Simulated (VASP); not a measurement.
# Ba (Pm-3m) in VASP: further runs, part 2 of 2

VASP 6.6.1. The steps go on from the part before.

## 4. Relaxation of cell and atoms, LDA, target pressure 15 GPa, at which the enthalpy is minimised

This run uses another cell than the first one, of 27.23 Å³/atom.

Contents of INCAR:

```
SYSTEM = Ba
ALGO = Normal
EDIFF = 1E-7
EDIFFG = -0.005
ENCUT = 600
IBRION = 2
ISIF = 3
ISMEAR = -1
LASPH = .True.
LCHARG = .False.
LREAL = .False.
LWAVE = .False.
NELM = 60
NSW = 60
PREC = Accurate
PSTRESS = 150.0
SIGMA = 0.05
```

Contents of KPOINTS:

```
k-points
0
Gamma
  13 13 13
  0 0 0
```

Contents of POSCAR:

```
Ba
1.0
    3.0085300224      0.0000000000      0.0000000000
    0.0000000000      3.0085300224      0.0000000000
    0.0000000000      0.0000000000      3.0085300224
Ba
1
Direct
    0.0000000000      0.0000000000      0.0000000000
```

Run with:

```
$ cat potpaw_LDA.64/Ba_sv/POTCAR > POTCAR
$ mpirun -np 1 vasp_std > vasp.out
```

Run time: 34 s. Hardware: 1 thread of Intel Xeon 8481C, shared host; peak memory 0.15 GiB.

Results (log left out):

* Free energy: -1.3268 eV
* Relaxed volume: 29.89 Å³/atom
* Relaxed cell: a = 3.104 Å, b = 3.104 Å, c = 3.104 Å, α = 90.00°, β = 90.00°, γ = 90.00°
* Space group after relaxing (to 0.1 Å): Pm-3m (No. 221)
* Energy change on relaxing (the run minimises the enthalpy): -311.5 meV/atom
* Ionic steps: 17
* Pressure after relaxing: 15.0 GPa
* Band gap on the k mesh: zero (bands 5 and 6 overlap by 2.07 eV)

Step by step:
```csv
step,energy change (eV),largest force (eV/Å),pressure (GPa),volume (Å³)
1,0.0000,0.0000,23.20,27.23
2,-0.5508,0.0000,9.47,33.10
3,-0.3163,0.0000,14.90,29.95
4,-0.3111,0.0000,15.03,29.89
5,-0.3111,0.0000,15.03,29.89
6,-0.3111,0.0000,15.03,29.89
7,-0.3111,0.0000,15.03,29.89
8,-0.3111,0.0000,15.03,29.89
9,-0.3111,0.0000,15.03,29.89
10,-0.3111,0.0000,15.03,29.89
11,-0.3111,0.0000,15.03,29.89
12,-0.3111,0.0000,15.03,29.89
13,-0.3111,0.0000,15.03,29.89
14,-0.3111,0.0000,15.03,29.89
15,-0.3112,0.0000,15.03,29.89
16,-0.3113,0.0000,15.04,29.89
17,-0.3115,0.0000,15.02,29.89
```

Final structure:
```
Ba
1.0
     3.10360    0.00000    0.00000
     0.00000    3.10360    0.00000
     0.00000    0.00000    3.10360
Ba
1
Direct
  0.00000 0.00000 0.00000
```

Levels at points of the mesh, in eV from the Fermi level:
```csv
k point,band 3,band 4,band 5,band 6,band 7,band 8
"(0.00, 0.00, 0.00)",-12.32,-12.32,-2.03,-1.11,-1.11,9.59
```

Caveat: the cell is relaxed towards a set pressure, so the run minimises the enthalpy, not the energy; spin-orbit coupling is left out, which moves the levels of the heavy elements.

## 5. Relaxation of cell and atoms, LDA, target pressure 15 GPa, at which the enthalpy is minimised

Contents of INCAR:

```
SYSTEM = Ba
ALGO = Normal
EDIFF = 1E-6
EDIFFG = -0.005
ENCUT = 600
GGA = CA
IBRION = 2
ISIF = 3
ISMEAR = -1
LASPH = .TRUE.
LCHARG = .FALSE.
LREAL = .FALSE.
LWAVE = .FALSE.
NELM = 60
NSW = 32
PREC = Accurate
PSTRESS = 150.0
SIGMA = 0.05
```

Contents of KPOINTS:

```
k-points
0
G
  13 13 13
  0 0 0
```

Contents of POSCAR:

```
Ba
1.0
    3.0414762872      0.0000000000      0.0000000000
    0.0000000000      3.0414762872      0.0000000000
    0.0000000000      0.0000000000      3.0414762872
Ba
1
Direct
    0.0000000000      0.0000000000      0.0000000000
```

Potentials or basis: VASP PAW LDA potentials, release 64 (Ba_sv).

Run with:

```
$ cat potpaw_LDA.64/Ba_sv/POTCAR > POTCAR
$ mpirun -np 1 vasp_std > vasp.out
```

OUTCAR:

```text
SYSTEM = Ba
   EDIFF = 1E-6
   EDIFFG = -0.005
   ENCUT = 600
   GGA = CA
   IBRION = 2
   ISIF = 3
   ISMEAR = -1
   LASPH = .TRUE.
   LREAL = .FALSE.
   NELM = 60
   NSW = 32
   PREC = Accurate
   PSTRESS = 150.0

 ion  position               nearest neighbor table
   1  0.000  0.000  0.000-

  LATTYP: Found a simple cubic cell.
 ALAT       =     3.0414762872

  Lattice vectors:

 A1 = (   3.0414762872,   0.0000000000,   0.0000000000)
 A2 = (   0.0000000000,   3.0414762872,   0.0000000000)
 A3 = (   0.0000000000,   0.0000000000,   3.0414762872)

Analysis of symmetry for initial positions (statically):
=====================================================================
 Subroutine PRICEL returns:
 Original cell was already a primitive cell.

 Routine SETGRP: Setting up the symmetry group for a
 simple cubic supercell.

 Subroutine GETGRP returns: Found 48 space group operations
 (whereof 48 operations were pure point group operations)
 out of a pool of 48 trial point group operations.

The static configuration has the point symmetry O_h .

Analysis of symmetry for dynamics (positions and initial velocities):
[... 165 lines left out ...]
  --------------------------------------------------------------------------------------
  -------------------------------------------------------------------------------------
  Total        3.4939896      3.4939896      3.4939896     -0.0000000     -0.0000000      0.0000000
  in kB      198.9660053    198.9660053    198.9660053     -0.0000000     -0.0000000      0.0000000
  external PRESSURE =      48.9660053 kB  Pullay stress =     150.0000000 kB
[... 98 lines left out ...]
--------------------------------------- Ionic step        4  -------------------------------------------

 number of electron      10.0000002 magnetization

 Free energy of the ion-electron system (eV)
  ---------------------------------------------------
  ext. energy  EPLUGINS =         0.00000000
  ---------------------------------------------------
  free energy    TOTEN  =        -1.32579096 eV

  energy without entropy =       -1.31627562  energy(sigma->0) =       -1.32103329

 E-fermi :   5.0440     XC(G=0): -10.4016

 val. band max:        4.9969028897   @ k =   0.2308   0.2308   0.0769
 cond. band min:       5.0555846251   @ k =   0.3846   0.3077   0.3077
 fundamental gap:      0.0586817354
 Fermi energy:         5.0440093746

 k-point     1 :       0.0000    0.0000    0.0000
  band No.  band energies     occupation
      1     -24.4295      2.00000
      2      -7.2799      2.00000
      3      -7.2799      2.00000
      4      -7.2799      2.00000
      5       3.0175      2.00000
      6       3.9304      2.00000
      7       3.9304      2.00000
      8      14.6362      0.00000
      9      14.6362      0.00000
[... 265 lines left out ...]
 k-point    24 :       0.3846    0.3077    0.0000
  band No.  band energies     occupation
      1     -23.4140      2.00000
      2     -10.4635      2.00000
      3      -9.6634      2.00000
      4      -6.5437      2.00000
      5       3.4061      2.00000
      6       5.9888      0.00000
      7      10.1616      0.00000
      8      10.9065      0.00000
      9      11.2363      0.00000

 [... further k-points ...]
[... 5 lines left out ...]
  --------------------------------------------------------------------------------------
  -------------------------------------------------------------------------------------
  Total        2.8028288      2.8028288      2.8028288      0.0000000      0.0000000      0.0000000
  in kB      150.2678748    150.2678748    150.2678748      0.0000000      0.0000000      0.0000000
  external PRESSURE =       0.2678748 kB  Pullay stress =     150.0000000 kB
[... 20 lines left out ...]
  energy  without entropy=       -1.3162756217  energy(sigma->0) =       -1.32103329

  enthalpy is  TOTEN    =         1.4720414225 eV   P V=        2.7978323779

 reached required accuracy - stopping structural energy minimisation
```

Wall time 28 s (1 thread of Intel Xeon 8481C, shared host); peak memory 0.16 GiB.

Results:

```yaml
Free_energy: -1.3258 eV
Relaxed_volume: 29.88 Å³/atom
Relaxed_cell: a = 3.103 Å, b = 3.103 Å, c = 3.103 Å, α = 90.00°, β = 90.00°, γ = 90.00°
Space_group_after_relaxing_to_0.1_Å: Pm-3m (No. 221)
Energy_change_on_relaxing_the_run_minimises_the_enthalpy: -189.2 meV/atom
Ionic_steps: 4
Pressure_after_relaxing: 15.0 GPa
Band_gap_on_the_k_mesh: zero (bands 5 and 6 overlap by 2.08 eV)
```

The path:
```csv
step,energy change (eV),largest force (eV/Å),pressure (GPa),volume (Å³)
1,0.0000,0.0000,19.90,28.14
2,-0.3443,0.0000,11.34,31.78
3,-0.1926,0.0000,14.96,29.92
4,-0.1892,0.0000,15.03,29.88
```

Final structure:
```yaml
crystal:
  lattice:
    - [3.10323, 0.00000, 0.00000]
    - [0.00000, 3.10323, 0.00000]
    - [0.00000, 0.00000, 3.10323]
  atoms:
    - { symbol: Ba, position: [0.00000, 0.00000, 0.00000] }
```

Levels at points of the mesh, in eV from the Fermi level:
```
           k point  band 2  band 3  band 4  band 5  band 6  band 7  band 8  band 9
(0.00, 0.00, 0.00)  -12.32  -12.32  -12.32   -2.03   -1.11   -1.11    9.59    9.59
```

Caveat: the cell is relaxed towards a set pressure, so the run minimises the enthalpy, not the energy; spin-orbit coupling is left out, which moves the levels of the heavy elements.

## 6. Summary

| task | cell | cutoff (eV) | gap on the mesh (eV) | pressure (GPa) |
| --- | --- | --- | --- | --- |
| single point | a = 3.041 Å, 1 atom | 520 | none | 19.9 |
| relaxation of cell and atoms | relaxed to 15 GPa from a = 3.009 Å, 1 atom | 600 | none | 15.0 |
| relaxation of cell and atoms | relaxed to 15 GPa from a = 3.041 Å, 1 atom | 600 | none | 15.0 |

Alike in all rows: level LDA; potentials or basis VASP PAW LDA potentials, release 64 (Ba_sv); no spin polarisation; k mesh 13 × 13 × 13; smearing fermi-dirac 0.05 eV.

Caveats: spin-orbit coupling is left out, which moves the levels of the heavy elements; the cell is relaxed towards a set pressure, so the run minimises the enthalpy, not the energy (at least some runs); the cell stands under pressure (at least some runs).

Total energies depend on the potentials used, so only differences within one code and one set of settings carry meaning.

The gap in the log of VASP goes by the Fermi energy; the results here count the filled bands.